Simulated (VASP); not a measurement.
# GdN (Fm-3m) in VASP: single point with r2SCAN

Aim: the single point of GdN with r2SCAN.

Program: VASP 6.6.1. These are calculated values, not measurements. Logs are shortened: lines on timing, memory, paths and dates and some standing lists are left out, and cuts for length are marked.

### Step 1. The cell of the first run

Symmetry: Fm-3m, No. 225, cubic system. Conventional cell: a = 4.973 Å, b = 4.973 Å, c = 4.973 Å, α = 90.00°, β = 90.00°, γ = 90.00°. Gd (site symmetry m-3m) has 6 N at 2.49 Å within 3.3 Å. N (site symmetry m-3m) has 6 Gd at 2.49 Å within 3.3 Å.

### Step 2. Single point, r2SCAN, collinear spin, ferromagnetic start

POSCAR reads:

```
GdN
1.0
   -2.4865793971     -2.4865793971      4.9731587942
   -4.9731587942     -2.4865793971      2.4865793971
   -2.4865793971     -4.9731587942      2.4865793971
Gd N
2 2
Direct
    0.0000000000      0.0000000000      0.0000000000
    0.5000000000      0.5000000000      0.5000000000
    1.2500000000     -0.7500000000     -0.7500000000
    1.7500000000     -0.2500000000     -0.2500000000
```

INCAR.step1 reads:

```
  ALGO = Normal
  EDIFF = 1E-4
  ENCUT = 520
  GGA = PE
  ISMEAR = 0
  ISPIN = 2
  LASPH = T
  LCHARG = F
  LMAXMIX = 6
  LREAL = F
  LWAVE = T
  MAGMOM = 7 7 0 0
  NBANDS = 35
  NELM = 150
  PREC = Accurate
  SIGMA = 0.05
```

INCAR.step2 reads:

```
  ALGO = Normal
  EDIFF = 1E-6
  ENCUT = 520
  ISIF = 2
  ISMEAR = 0
  ISPIN = 2
  ISTART = 1
  LASPH = T
  LCHARG = F
  LMAXMIX = 6
  LMIXTAU = T
  LORBIT = 11
  LREAL = F
  LWAVE = F
  MAGMOM = 7 7 0 0
  METAGGA = R2SCAN
  NBANDS = 35
  NELM = 150
  PREC = Accurate
  SIGMA = 0.05
```

KPOINTS reads:

```
k-points
0
Gamma
  10 10 10
```

Potentials or basis: VASP PAW PBE potentials, release 64 (Gd, N).

Command:

```console
> cat potpaw_PBE.64/Gd/POTCAR potpaw_PBE.64/N/POTCAR > POTCAR
> cp INCAR.step1 INCAR
> mpirun -np 1 vasp_std > vasp.out
> cp INCAR.step2 INCAR
> mpirun -np 1 vasp_std > vasp.out
```

OUTCAR:

```text
EDIFF = 1E-6
   ENCUT = 520
   ISIF = 2
   ISMEAR = 0
   ISPIN = 2
   ISTART = 1
   LASPH = T
   LORBIT = 11
   LREAL = F
   METAGGA = R2SCAN
   NELM = 150
   PREC = Accurate

 ion  position               nearest neighbor table
   1  0.000  0.000  0.000-   4 2.49   4 2.49   4 2.49   3 2.49   3 2.49   3 2.49   2 3.52   2 3.52
                             2 3.52   2 3.52   2 3.52   2 3.52
   2  0.500  0.500  0.500-   3 2.49   3 2.49   3 2.49   4 2.49   4 2.49   4 2.49   1 3.52   1 3.52
                             1 3.52   1 3.52   1 3.52   1 3.52
   3  0.250  0.250  0.250-   1 2.49   1 2.49   1 2.49   2 2.49   2 2.49   2 2.49
   4  0.750  0.750  0.750-   2 2.49   2 2.49   2 2.49   1 2.49   1 2.49   1 2.49

  LATTYP: Found a trigonal (rhomboedric) cell.
 ALAT       =     6.0908507278
 COS(alpha) =     0.8333333333

  Lattice vectors:

 A1 = (  -2.4865793971,  -2.4865793971,   4.9731587942)
 A2 = (  -4.9731587942,  -2.4865793971,   2.4865793971)
 A3 = (  -2.4865793971,  -4.9731587942,   2.4865793971)

Analysis of symmetry for initial positions (statically):
=====================================================================
 Subroutine PRICEL returns following result:

  LATTYP: Found a face centered cubic cell.
 ALAT       =     4.9731587942

  Lattice vectors:

 A1 = (   2.4865793971,  -2.4865793971,   0.0000000000)
 A2 = (   0.0000000000,  -2.4865793971,  -2.4865793971)
 A3 = (   2.4865793971,   0.0000000000,  -2.4865793971)

   2 primitive cells build up your supercell.

 Routine SETGRP: Setting up the symmetry group for a
 trigonal (rhombohedral) supercell.

 Subroutine GETGRP returns: Found 12 space group operations
 (whereof 12 operations were pure point group operations)
 out of a pool of 12 trial point group operations.

The static configuration has the point symmetry D_3d.

Analysis of symmetry for dynamics (positions and initial velocities):
=====================================================================
 Subroutine PRICEL returns following result:

  LATTYP: Found a face centered cubic cell.
 ALAT       =     4.9731587942

  Lattice vectors:

 A1 = (   2.4865793971,  -2.4865793971,   0.0000000000)
 A2 = (   0.0000000000,  -2.4865793971,  -2.4865793971)
 A3 = (   2.4865793971,   0.0000000000,  -2.4865793971)

   2 primitive cells build up your supercell.

 Routine SETGRP: Setting up the symmetry group for a
 trigonal (rhombohedral) supercell.

 Subroutine GETGRP returns: Found 12 space group operations
 (whereof 12 operations were pure point group operations)
 out of a pool of 12 trial point group operations.

The dynamic configuration has the point symmetry D_3d.

Analysis of structural, dynamic, and magnetic symmetry:
=====================================================================
 Subroutine PRICEL returns following result:

  LATTYP: Found a face centered cubic cell.
 ALAT       =     4.9731587942

  Lattice vectors:

 A1 = (   2.4865793971,  -2.4865793971,   0.0000000000)
 A2 = (   0.0000000000,  -2.4865793971,  -2.4865793971)
 A3 = (   2.4865793971,   0.0000000000,  -2.4865793971)

   2 primitive cells build up your supercell.

 Routine SETGRP: Setting up the symmetry group for a
 trigonal (rhombohedral) supercell.

 Subroutine GETGRP returns: Found 12 space group operations
 (whereof 12 operations were pure point group operations)
 out of a pool of 12 trial point group operations.

The overall configuration has the point symmetry D_3d.

 Subroutine INISYM returns: Found 12 space group operations
 (whereof 12 operations are pure point group operations),
 and found     2 'primitive' translations

----------------------------------------------------------------------------------------

                                     Primitive cell

  volume of cell :      30.7494

  direct lattice vectors                    reciprocal lattice vectors
     2.486579397 -2.486579397  0.000000000     0.201079443 -0.201079443  0.201079443
     0.000000000 -2.486579397 -2.486579397    -0.201079443 -0.201079443 -0.201079443
     2.486579397  0.000000000 -2.486579397     0.201079443  0.201079443 -0.201079443

  length of vectors
     3.516554307  3.516554307  3.516554307     0.348279812  0.348279812  0.348279812

  position of ions in fractional coordinates (direct lattice)
     0.000000000  0.000000000  0.000000000
     0.500000000  0.500000000  0.500000000

  ion indices of the primitive-cell ions
   primitive index   ion index
                 1           1
                 2           3

----------------------------------------------------------------------------------------

 KPOINTS: k-points

Automatic generation of k-mesh.
 Grid dimensions read from file:
 generate k-points for:   10   10   10

 Generating k-lattice:

  Cartesian coordinates                     Fractional coordinates (reciprocal lattice)
     0.010053972  0.010053972  0.030161916     0.100000000 -0.000000000 -0.000000000
    -0.030161916  0.010053972 -0.010053972    -0.000000000  0.100000000 -0.000000000
     0.010053972 -0.030161916 -0.010053972    -0.000000000 -0.000000000  0.100000000

  Length of vectors
     0.033345253  0.033345253  0.033345253

  Shift w.r.t. Gamma in fractional coordinates (k-lattice)
     0.000000000  0.000000000  0.000000000

 Subroutine IBZKPT returns following result:
 ===========================================

 Found    116 irreducible k-points:

 Following reciprocal coordinates:
            Coordinates               Weight
  0.000000  0.000000  0.000000      1.000000
  0.100000  0.000000  0.000000      6.000000
  0.200000  0.000000  0.000000      6.000000
  0.300000  0.000000  0.000000      6.000000
  0.400000  0.000000  0.000000      6.000000
  0.500000 -0.000000 -0.000000      3.000000
[... 16 lines left out ...]
  0.300000  0.300000  0.000000      6.000000
  0.400000  0.300000  0.000000     12.000000
 [... further k-points ...]
   k-points           NKPTS =    116   k-points in BZ     NKDIM =    116   number of bands    NBANDS=     35
   number of dos      NEDOS =    301   number of ions     NIONS =      4
   total plane-waves  NPLWV = 110592
   dimension x,y,z NGX =    48 NGY =   48 NGZ =   48
   dimension x,y,z NGXF=    96 NGYF=   96 NGZF=   96
   ions per type =               2   2
   NGX,Y,Z   is equivalent  to a cutoff of  13.10, 13.10, 13.10 a.u.
   NGXF,Y,Z  is equivalent  to a cutoff of  26.20, 26.20, 26.20 a.u.
 SYSTEM =  unknown system
   PREC   = accura    normal or accurate (medium, high low for compatibility)
   ISTART =      1    job   : 0-new  1-cont  2-samecut
   ICHARG =      0    charge: 1-file 2-atom 10-const
   ISPIN  =      2    spin polarized calculation?
   LNONCOLLINEAR =      F non collinear calculations
   LSORBIT =      F    spin-orbit coupling
   LASPH  =      T    aspherical Exc in radial PAW
   ENCUT  =  520.0 eV  38.22 Ry    6.18 a.u.  11.32 11.32 11.32*2*pi/ulx,y,z
   NELM   =    150;   NELMIN=  2; NELMDL=  0     # of ELM steps
   EDIFF  = 0.1E-05   stopping-criterion for ELM
   LREAL  =      F    real-space projection
   EDIFFG = 0.1E-04   stopping-criterion for IOM
   NSW    =      0    number of steps for IOM
   IBRION =     -1    ionic relax: 0-MD 1-quasi-New 2-CG
   NFREE  =      0    steps in history (QN), initial steepest desc. (CG)
   ISIF   =      2    stress and relaxation
   ISYM   =      2    0-nonsym 1-usesym 2-fastsym
   POTIM  = 0.5000    time-step for ionic-motion
   TEBEG  =    0.0;   TEEND  =   0.0 temperature during run
   PSTRESS=    0.0 pullay stress
   NELECT =      46.0000    total number of electrons
   NUPDOWN=      -1.0000    fix difference up-down
   EMIN   =  10.00;   EMAX   =-10.00  energy-range for DOS
   EFERMI =   0.00;   METHOD = LEGACY
   ISMEAR =     0;   SIGMA  =   0.05  broadening in eV -4-tet -1-fermi 0-gaus
   EFERMI_NEDOS =   21; number of points for ismear=-14 and -15
   IALGO  =     38    algorithm
   IMIX   =      4    mixing-type and parameters
     AMIX     =   0.40;   BMIX     =  1.00
     AMIX_MAG =   1.60;   BMIX_MAG =  1.00
  volume/ion in A,a.u.               =      15.37       103.75
  Fermi-wavevector in a.u.,A,eV,Ry     =   1.486067  2.808260 30.047048  2.208396
  Thomas-Fermi vector in A             =   2.599400
   LORBIT       =     11    0 simple, 1 ext, 2 COOP (PROOUT), +10 PAW based schemes
   METAGGA = R2SCAN    functional components
   LHFCALC =     F    Hartree Fock is set to
   AEXX    =    0.0000 exact exchange contribution
   IVDW    =     0    specifies the selected vdW correction
   LEPSILON=     F    determine dielectric tensor
   LRPA    =     F    only Hartree local field effects (RPA)
 spin polarized calculation
 Gauss-broadening in eV      SIGMA  =   0.05
  energy-cutoff  :      520.00
  volume of cell :       61.50
 maximum number of plane-waves:      1701
 NGX is ok and might be reduce to    48

 number of electron      45.9999999 magnetization      14.0000000

 Free energy of the ion-electron system (eV)
  ---------------------------------------------------
  ext. energy  EPLUGINS =         0.00000000
  ---------------------------------------------------
  free energy    TOTEN  =      -107.71246389 eV

  energy without entropy =     -107.71235219  energy(sigma->0) =     -107.71240804

 E-fermi :   3.8948     XC(G=0): -12.2884

 val. band max:        3.8940056442   @ k =   0.1000   0.1000   0.1000
 cond. band min:       3.9774053029   @ k =   0.1000   0.1000   0.1000
 fundamental gap:      0.0833996587
 Fermi energy:         3.8948103946

 spin component 1

 k-point     1 :       0.0000    0.0000    0.0000
  band No.  band energies     occupation
      1     -41.5603      1.00000
      2     -41.4659      1.00000
      3     -19.0423      1.00000
      4     -17.9594      1.00000
      5     -17.9594      1.00000
      6     -17.8722      1.00000
[... 27 lines left out ...]
     34       7.6764      0.00000
     35       8.7634      0.00000

 k-point     2 :       0.1000    0.0000    0.0000
  band No.  band energies     occupation
      1     -41.5520      1.00000
      2     -41.4624      1.00000
      3     -18.9939      1.00000
      4     -18.0336      1.00000
      5     -17.9762      1.00000
      6     -17.9743      1.00000
[... 27 lines left out ...]
     34       8.1331      0.00000
     35       9.2463      0.00000
[... 796 lines left out ...]
     34       8.6031      0.00000
     35      10.8031      0.00000

 k-point    24 :       0.4000    0.3000    0.0000
  band No.  band energies     occupation
      1     -41.4820      1.00000
      2     -41.4416      1.00000
      3     -18.8072      1.00000
      4     -18.6816      1.00000
      5     -18.2884      1.00000
      6     -18.1991      1.00000
[... 27 lines left out ...]
     34       9.7315      0.00000
     35      10.2303      0.00000

 [... further k-points ...]

 spin component 2

 k-point     1 :       0.0000    0.0000    0.0000
  band No.  band energies     occupation
      1     -37.8612      1.00000
      2     -37.7294      1.00000
      3     -16.9042      1.00000
      4     -15.3560      1.00000
      5     -15.3560      1.00000
      6     -15.2552      1.00000
[... 27 lines left out ...]
     34       8.4127      0.00000
     35      10.0268      0.00000

 k-point     2 :       0.1000    0.0000    0.0000
  band No.  band energies     occupation
      1     -37.8498      1.00000
      2     -37.7246      1.00000
      3     -16.8359      1.00000
      4     -15.4564      1.00000
      5     -15.4210      1.00000
      6     -15.3759      1.00000
[... 27 lines left out ...]
     34       8.8701      0.00000
     35       9.9440      0.00000
[... 796 lines left out ...]
     34       9.8270      0.00000
     35      11.5044      0.00000

 k-point    24 :       0.4000    0.3000    0.0000
  band No.  band energies     occupation
      1     -37.7521      1.00000
      2     -37.6961      1.00000
      3     -16.5931      1.00000
      4     -16.3319      1.00000
      5     -15.8056      1.00000
      6     -15.6944      1.00000
[... 27 lines left out ...]
     34      10.8191      0.00000
     35      11.3471      0.00000

 [... further k-points ...]
[... 5 lines left out ...]
  --------------------------------------------------------------------------------------
  -------------------------------------------------------------------------------------
  Total        0.0186153      0.0186153      0.0186153     -0.0021235      0.0021235      0.0021235
  in kB        0.4849691      0.4849691      0.4849691     -0.0553221      0.0553221      0.0553221
  external PRESSURE =       0.4849691 kB  Pullay stress =       0.0000000 kB

 VOLUME and BASIS-vectors are now :
 -----------------------------------------------------------------------------
  energy-cutoff  :      520.00
  volume of cell :       61.50
      direct lattice vectors                 reciprocal lattice vectors
    -2.486579397 -2.486579397  4.973158794     0.100539721  0.100539721  0.301619164
    -4.973158794 -2.486579397  2.486579397    -0.301619164  0.100539721 -0.100539721
    -2.486579397 -4.973158794  2.486579397     0.100539721 -0.301619164 -0.100539721

 POSITION                                       TOTAL-FORCE (eV/Angst)
 -----------------------------------------------------------------------------------
      0.00000      0.00000      0.00000        -0.000000      0.000000     -0.000000
     -4.97316     -4.97316      4.97316         0.000000      0.000000      0.000000
     -2.48658     -2.48658      2.48658         0.000000     -0.000000     -0.000000
     -7.45974     -7.45974      7.45974        -0.000000      0.000000      0.000000
 -----------------------------------------------------------------------------------
    total drift:                                0.000000      0.000000      0.000000

  FREE ENERGIE OF THE ION-ELECTRON SYSTEM (eV)
  ---------------------------------------------------
  free  energy   TOTEN  =      -107.7124638932 eV

  energy  without entropy=     -107.7123521942  energy(sigma->0) =     -107.71240804

 total charge

# of ion       s       p       d       f       tot
--------------------------------------------------
    1        2.039   5.694   0.519   6.985  15.237
    2        2.039   5.694   0.519   6.985  15.237
    3        1.254   2.421   0.000   0.000   3.675
    4        1.254   2.421   0.000   0.000   3.675
--------------------------------------------------
tot          6.586  16.229   1.038  13.969  37.823

 magnetization (x)

# of ion       s       p       d       f       tot
--------------------------------------------------
    1       -0.011  -0.130   0.086   6.846   6.791
    2       -0.011  -0.130   0.086   6.846   6.791
    3       -0.011  -0.110   0.000   0.000  -0.120
    4       -0.011  -0.110   0.000   0.000  -0.120
--------------------------------------------------
tot         -0.043  -0.480   0.172  13.693  13.341
```

Wall time 3.9 h (1 thread of Oxide Virtual Turin-like, shared host); peak memory 0.7 GiB.

Results:

```yaml
Free_energy: -107.7125 eV
Pressure: 0.0 GPa
Band_gap_on_the_k_mesh: zero (filled and empty bands overlap)
Net_moment: 14.00 μB per cell
Site_moments: Gd +6.79; N -0.12 μB
Valence_electrons_inside_the_program's_atomic_spheres: Gd 15.24; N 3.67
```

Levels at points of the mesh, in eV from the Fermi level:
Spin up:
```tsv
k point	band 26	band 27	band 28	band 29	band 30	band 31	band 32	band 33	band 34	band 35
(0.00, 0.00, 0.00)	-2.72	-2.72	0.21	0.21	0.21	2.71	2.71	2.71	3.78	4.87
(0.50, 0.00, 0.00)	-2.88	-2.00	-2.00	-1.57	-1.57	2.42	2.42	6.25	6.25	6.87
(0.50, 0.50, 0.00)	-2.72	-2.72	-1.56	-0.28	-0.26	-0.26	5.51	6.17	6.17	7.12
(0.50, 0.50, 0.50)	-2.34	-1.51	-1.51	-1.51	-1.51	3.52	3.52	4.19	4.19	4.19
```
Spin down:
| k point | band 14 | band 15 | band 16 | band 17 | band 18 | band 19 |
| --- | --- | --- | --- | --- | --- | --- |
| (0.00, 0.00, 0.00) | -0.87 | -0.87 | -0.87 | 2.83 | 2.98 | 3.14 |
| (0.50, 0.00, 0.00) | -1.88 | -1.78 | -1.78 | 2.29 | 2.29 | 3.19 |
| (0.50, 0.50, 0.00) | -1.17 | -0.84 | -0.84 | 0.51 | 2.98 | 3.14 |
| (0.50, 0.50, 0.50) | -1.88 | -1.88 | -1.88 | 2.61 | 2.61 | 3.19 |

Caveat: the PAW data sets were made with another functional, which shifts forces and pressure a little; spin-orbit coupling is left out, which moves the levels of the heavy elements; semilocal functionals describe open f shells poorly, which spoils levels, moments and volumes. The state reached can hang on the start; a lower one may exist.

The gap in the log of VASP goes by the Fermi energy; the results here count the filled bands.